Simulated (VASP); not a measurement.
# CrI (P6/mmm) in VASP: single point with PBE

Aim: the single point of CrI with PBE.

Everything below comes from runs of VASP 6.6.1. Logs are shortened: lines on timing, memory, paths and dates and some standing lists are left out, and cuts for length are marked.

**1. The cell of the first run**

Symmetry: P6/mmm, No. 191, hexagonal system. Conventional cell: a = 4.789 Å, b = 4.789 Å, c = 5.271 Å, α = 90.00°, β = 90.00°, γ = 120.00°. Within 3.5 Å of Cr (site symmetry 6/mmm) lie 2 I at 2.64 Å. Within 3.5 Å of I (site symmetry 6/mmm) lie 2 Cr at 2.64 Å.

**2. Single point, PBE, collinear spin, ferromagnetic start**

Contents of INCAR:

```
SYSTEM = CrI
  PREC = Accurate
  ENCUT = 520
  EDIFF = 1E-6
  ISMEAR = 0
  SIGMA = 0.1
  LREAL = .False.
  LASPH = .True.
  NELM = 150
  ALGO = Normal
  ISIF = 2
  LWAVE = .False.
  LCHARG = .False.
  ISPIN = 2
  MAGMOM = 4.46 0
  LORBIT = 11
  LMAXMIX = 4
  GGA = PE
  NBANDS = 20
```

Contents of KPOINTS:

```
Automatic mesh
0
Gamma
  15 15 10
  0 0 0
```

Contents of POSCAR:

```
CrI
1.0
    4.7887473220      0.0000000000      0.0000000000
   -2.3943736610      4.1471768332      0.0000000000
    0.0000000000      0.0000000000      5.2710839753
Cr I
1 1
Direct
    0.0000000000      0.0000000000      0.5000000000
    0.0000000000      0.0000000000      0.0000000000
```

Potentials or basis: VASP PAW PBE potentials, release 64 (Cr_pv, I).

Started as:

```console
$ cat potpaw_PBE.64/Cr_pv/POTCAR potpaw_PBE.64/I/POTCAR > POTCAR
$ mpirun -np 1 vasp_std > vasp.out
```

OUTCAR:

```text
SYSTEM = CrI
   PREC = Accurate
   ENCUT = 520
   EDIFF = 1E-6
   ISMEAR = 0
   LREAL = .False.
   LASPH = .True.
   NELM = 150
   ISIF = 2
   ISPIN = 2
   LORBIT = 11
   GGA = PE

 ion  position               nearest neighbor table
   1  0.000  0.000  0.500-   2 2.64   2 2.64
   2  0.000  0.000  0.000-   1 2.64   1 2.64

  LATTYP: Found a hexagonal cell.
 ALAT       =     4.7887473220
 C/A-ratio  =     1.1007229283

  Lattice vectors:

 A1 = (   4.7887473220,   0.0000000000,   0.0000000000)
 A2 = (  -2.3943736610,   4.1471768332,   0.0000000000)
 A3 = (   0.0000000000,   0.0000000000,   5.2710839753)

Analysis of symmetry for initial positions (statically):
=====================================================================
 Subroutine PRICEL returns:
 Original cell was already a primitive cell.

 Routine SETGRP: Setting up the symmetry group for a
 hexagonal supercell.

 Subroutine GETGRP returns: Found 24 space group operations
 (whereof 24 operations were pure point group operations)
 out of a pool of 24 trial point group operations.

The static configuration has the point symmetry D_6h.

Analysis of symmetry for dynamics (positions and initial velocities):
=====================================================================
 Subroutine PRICEL returns:
 Original cell was already a primitive cell.

 Routine SETGRP: Setting up the symmetry group for a
 hexagonal supercell.

 Subroutine GETGRP returns: Found 24 space group operations
 (whereof 24 operations were pure point group operations)
 out of a pool of 24 trial point group operations.

The dynamic configuration has the point symmetry D_6h.

Analysis of structural, dynamic, and magnetic symmetry:
=====================================================================
 Subroutine PRICEL returns:
 Original cell was already a primitive cell.

 Routine SETGRP: Setting up the symmetry group for a
 hexagonal supercell.

 Subroutine GETGRP returns: Found 24 space group operations
 (whereof 24 operations were pure point group operations)
 out of a pool of 24 trial point group operations.

The overall configuration has the point symmetry D_6h.

 Subroutine INISYM returns: Found 24 space group operations
 (whereof 24 operations are pure point group operations),
 and found     1 'primitive' translations

----------------------------------------------------------------------------------------

                                     Primitive cell

  volume of cell :     104.6826

  direct lattice vectors                    reciprocal lattice vectors
     4.788747322  0.000000000  0.000000000     0.208822878  0.120563945  0.000000000
    -2.394373661  4.147176833  0.000000000     0.000000000  0.241127890  0.000000000
     0.000000000  0.000000000  5.271083975     0.000000000  0.000000000  0.189714299

  length of vectors
     4.788747322  4.788747322  5.271083975     0.241127890  0.241127890  0.189714299

  position of ions in fractional coordinates (direct lattice)
     0.000000000  0.000000000  0.500000000
     0.000000000  0.000000000  0.000000000

  ion indices of the primitive-cell ions
   primitive index   ion index
                 1           1
                 2           2

----------------------------------------------------------------------------------------

 KPOINTS: Automatic mesh

Automatic generation of k-mesh.
 Grid dimensions read from file:
 generate k-points for:   15   15   10

 Generating k-lattice:

  Cartesian coordinates                     Fractional coordinates (reciprocal lattice)
     0.013921525  0.008037596  0.000000000     0.066666667 -0.000000000  0.000000000
     0.000000000  0.016075193  0.000000000     0.000000000  0.066666667  0.000000000
     0.000000000  0.000000000  0.018971430     0.000000000  0.000000000  0.100000000

  Length of vectors
     0.016075193  0.016075193  0.018971430

  Shift w.r.t. Gamma in fractional coordinates (k-lattice)
     0.000000000  0.000000000  0.000000000

 Subroutine IBZKPT returns following result:
 ===========================================

 Found    162 irreducible k-points:

 Following reciprocal coordinates:
            Coordinates               Weight
  0.000000  0.000000  0.000000      1.000000
  0.066667  0.000000  0.000000      6.000000
  0.133333  0.000000  0.000000      6.000000
  0.200000  0.000000  0.000000      6.000000
  0.266667  0.000000  0.000000      6.000000
  0.333333  0.000000  0.000000      6.000000
[... 16 lines left out ...]
  0.333333  0.200000  0.000000     12.000000
  0.400000  0.200000  0.000000      6.000000
 [... further k-points ...]
   k-points           NKPTS =    162   k-points in BZ     NKDIM =    162   number of bands    NBANDS=     20
   number of dos      NEDOS =    301   number of ions     NIONS =      2
   total plane-waves  NPLWV =  51840
   dimension x,y,z NGX =    36 NGY =   36 NGZ =   40
   dimension x,y,z NGXF=    72 NGYF=   72 NGZF=   80
   ions per type =               1   1
   NGX,Y,Z   is equivalent  to a cutoff of  12.50, 12.50, 12.62 a.u.
   NGXF,Y,Z  is equivalent  to a cutoff of  25.00, 25.00, 25.23 a.u.
 SYSTEM =  CrI
   PREC   = accura    normal or accurate (medium, high low for compatibility)
   ISTART =      0    job   : 0-new  1-cont  2-samecut
   ICHARG =      2    charge: 1-file 2-atom 10-const
   ISPIN  =      2    spin polarized calculation?
   LNONCOLLINEAR =      F non collinear calculations
   LSORBIT =      F    spin-orbit coupling
   LASPH  =      T    aspherical Exc in radial PAW
   ENCUT  =  520.0 eV  38.22 Ry    6.18 a.u.   8.90  8.90  9.80*2*pi/ulx,y,z
   NELM   =    150;   NELMIN=  2; NELMDL= -5     # of ELM steps
   EDIFF  = 0.1E-05   stopping-criterion for ELM
   LREAL  =      F    real-space projection
   EDIFFG = 0.1E-04   stopping-criterion for IOM
   NSW    =      0    number of steps for IOM
   IBRION =     -1    ionic relax: 0-MD 1-quasi-New 2-CG
   NFREE  =      0    steps in history (QN), initial steepest desc. (CG)
   ISIF   =      2    stress and relaxation
   ISYM   =      2    0-nonsym 1-usesym 2-fastsym
   POTIM  = 0.5000    time-step for ionic-motion
   TEBEG  =    0.0;   TEEND  =   0.0 temperature during run
   PSTRESS=    0.0 pullay stress
   NELECT =      19.0000    total number of electrons
   NUPDOWN=      -1.0000    fix difference up-down
   EMIN   =  10.00;   EMAX   =-10.00  energy-range for DOS
   EFERMI =   0.00;   METHOD = LEGACY
   ISMEAR =     0;   SIGMA  =   0.10  broadening in eV -4-tet -1-fermi 0-gaus
   EFERMI_NEDOS =   21; number of points for ismear=-14 and -15
   IALGO  =     38    algorithm
   IMIX   =      4    mixing-type and parameters
     AMIX     =   0.40;   BMIX     =  1.00
     AMIX_MAG =   1.60;   BMIX_MAG =  1.00
  volume/ion in A,a.u.               =      52.34       353.22
  Fermi-wavevector in a.u.,A,eV,Ry     =   0.926904  1.751594 11.689449  0.859150
  Thomas-Fermi vector in A             =   2.052916
   LORBIT       =     11    0 simple, 1 ext, 2 COOP (PROOUT), +10 PAW based schemes
   GGA     = PE    functional components
   LHFCALC =     F    Hartree Fock is set to
   AEXX    =    0.0000 exact exchange contribution
   IVDW    =     0    specifies the selected vdW correction
   LEPSILON=     F    determine dielectric tensor
   LRPA    =     F    only Hartree local field effects (RPA)
 spin polarized calculation
 Gauss-broadening in eV      SIGMA  =   0.10
  energy-cutoff  :      520.00
  volume of cell :      104.68
 maximum number of plane-waves:      2853
 NGX is ok and might be reduce to    36
   NGX = 17   NGY = 17   NGZ = 19

 number of electron      19.0000014 magnetization       4.9999578

 Free energy of the ion-electron system (eV)
  ---------------------------------------------------
  ext. energy  EPLUGINS =         0.00000000
  ---------------------------------------------------
  free energy    TOTEN  =        -9.63047618 eV

  energy without entropy =       -9.62920726  energy(sigma->0) =       -9.62984172

 E-fermi :   1.1737     XC(G=0):  -6.4893

 val. band max:        1.1515135180   @ k =   0.0667   0.0000   0.0000
 cond. band min:       1.1750276901   @ k =   0.0667   0.0667   0.0000
 fundamental gap:      0.0235141721
 Fermi energy:         1.1736608831

 spin component 1

 k-point     1 :       0.0000    0.0000    0.0000
  band No.  band energies     occupation
      1     -42.4343      1.00000
      2     -42.3277      1.00000
      3     -42.3277      1.00000
      4     -12.1069      1.00000
      5      -2.8049      1.00000
      6      -1.1459      1.00000
[... 12 lines left out ...]
     19       8.1792      0.00000
     20       8.5737      0.00000

 k-point     2 :       0.0667    0.0000    0.0000
  band No.  band energies     occupation
      1     -42.4343      1.00000
      2     -42.3277      1.00000
      3     -42.3277      1.00000
      4     -12.1029      1.00000
      5      -2.7983      1.00000
      6      -1.2282      1.00000
[... 498 lines left out ...]
 k-point    24 :       0.4000    0.2000    0.0000
  band No.  band energies     occupation
      1     -42.4343      1.00000
      2     -42.3279      1.00000
      3     -42.3278      1.00000
      4     -12.0046      1.00000
      5      -2.6299      1.00000
      6      -2.1322      1.00000
[... 12 lines left out ...]
     19       8.4497      0.00000
     20       9.0860      0.00000

 [... further k-points ...]

 spin component 2

 k-point     1 :       0.0000    0.0000    0.0000
  band No.  band energies     occupation
      1     -38.4186      1.00000
      2     -38.1489      1.00000
      3     -38.1489      1.00000
      4     -12.0543      1.00000
      5      -2.6030      1.00000
      6      -1.0536      1.00000
[... 12 lines left out ...]
     19       9.6636      0.00000
     20       9.6643      0.00000

 k-point     2 :       0.0667    0.0000    0.0000
  band No.  band energies     occupation
      1     -38.4186      1.00000
      2     -38.1489      1.00000
      3     -38.1489      1.00000
      4     -12.0503      1.00000
      5      -2.5963      1.00000
      6      -1.1177      1.00000
[... 498 lines left out ...]
 k-point    24 :       0.4000    0.2000    0.0000
  band No.  band energies     occupation
      1     -38.4185      1.00000
      2     -38.1491      1.00000
      3     -38.1490      1.00000
      4     -11.9523      1.00000
      5      -2.4277      1.00000
      6      -2.0183      1.00000
[... 12 lines left out ...]
     19       9.4272      0.00000
     20      11.0091      0.00000

 [... further k-points ...]
[... 5 lines left out ...]
  --------------------------------------------------------------------------------------
  -------------------------------------------------------------------------------------
  Total        0.0170858      0.0170858      0.0156989     -0.0000000      0.0000000      0.0000000
  in kB        0.2614992      0.2614992      0.2402732     -0.0000000      0.0000000      0.0000000
  external PRESSURE =       0.2544238 kB  Pullay stress =       0.0000000 kB

 VOLUME and BASIS-vectors are now :
 -----------------------------------------------------------------------------
  energy-cutoff  :      520.00
  volume of cell :      104.68
      direct lattice vectors                 reciprocal lattice vectors
     4.788747322  0.000000000  0.000000000     0.208822878  0.120563945  0.000000000
    -2.394373661  4.147176833  0.000000000     0.000000000  0.241127890  0.000000000
     0.000000000  0.000000000  5.271083975     0.000000000  0.000000000  0.189714299

 POSITION                                       TOTAL-FORCE (eV/Angst)
 -----------------------------------------------------------------------------------
      0.00000      0.00000      2.63554         0.000000      0.000000      0.000000
      0.00000      0.00000      0.00000         0.000000      0.000000      0.000000
 -----------------------------------------------------------------------------------
    total drift:                                0.000000      0.000000     -0.000000

  FREE ENERGIE OF THE ION-ELECTRON SYSTEM (eV)
  ---------------------------------------------------
  free  energy   TOTEN  =        -9.6304761795 eV

  energy  without entropy=       -9.6292072648  energy(sigma->0) =       -9.62984172

 total charge

# of ion       s       p       d       tot
------------------------------------------
    1        0.191   6.070   4.292  10.553
    2        1.486   2.839   0.018   4.344
--------------------------------------------------
tot          1.677   8.909   4.310  14.897

 magnetization (x)

# of ion       s       p       d       tot
------------------------------------------
    1        0.090   0.018   4.112   4.220
    2       -0.004  -0.022   0.016  -0.010
--------------------------------------------------
tot          0.086  -0.004   4.128   4.210
```

It took 4.6 min on 1 thread of Intel Xeon Platinum 8488C (Sapphire Rapids), shared host; peak memory 0.64 GiB.

What came out:

```
Free energy                                           : -9.6305 eV
Pressure                                              : 0.0 GPa
Net moment                                            : 5.00 μB per cell
Site moments                                          : Cr +4.22; I -0.01 μB
Valence electrons inside the program's atomic spheres : Cr 10.55; I 4.34
```

Levels at points of the mesh, in eV from the Fermi level:
Spin up:
| k point | band 9 | band 10 | band 11 | band 12 | band 13 | band 14 | band 15 | band 16 |
| --- | --- | --- | --- | --- | --- | --- | --- | --- |
| (0.00, 0.00, 0.00) | -1.06 | -1.06 | -0.85 | -0.85 | -0.03 | 4.47 | 6.58 | 6.58 |
| (0.00, 0.00, 0.50) | -0.84 | -0.84 | -0.07 | -0.07 | 3.65 | 3.95 | 4.65 | 4.65 |
Spin down:
```csv
k point,band 3,band 4,band 5,band 6,band 7,band 8,band 9,band 10,band 11,band 12
"(0.00, 0.00, 0.00)",-39.32,-13.23,-3.78,-2.23,-2.23,0.29,2.40,2.40,2.50,2.82
"(0.00, 0.00, 0.50)",-39.32,-13.08,-4.95,-2.36,-2.36,1.00,2.89,2.89,3.30,3.30
```

Caveat: spin-orbit coupling is left out, which moves the levels of the heavy elements; semilocal functionals often make such compounds metallic where correlation or magnetic order opens a gap, which also shifts bond lengths.
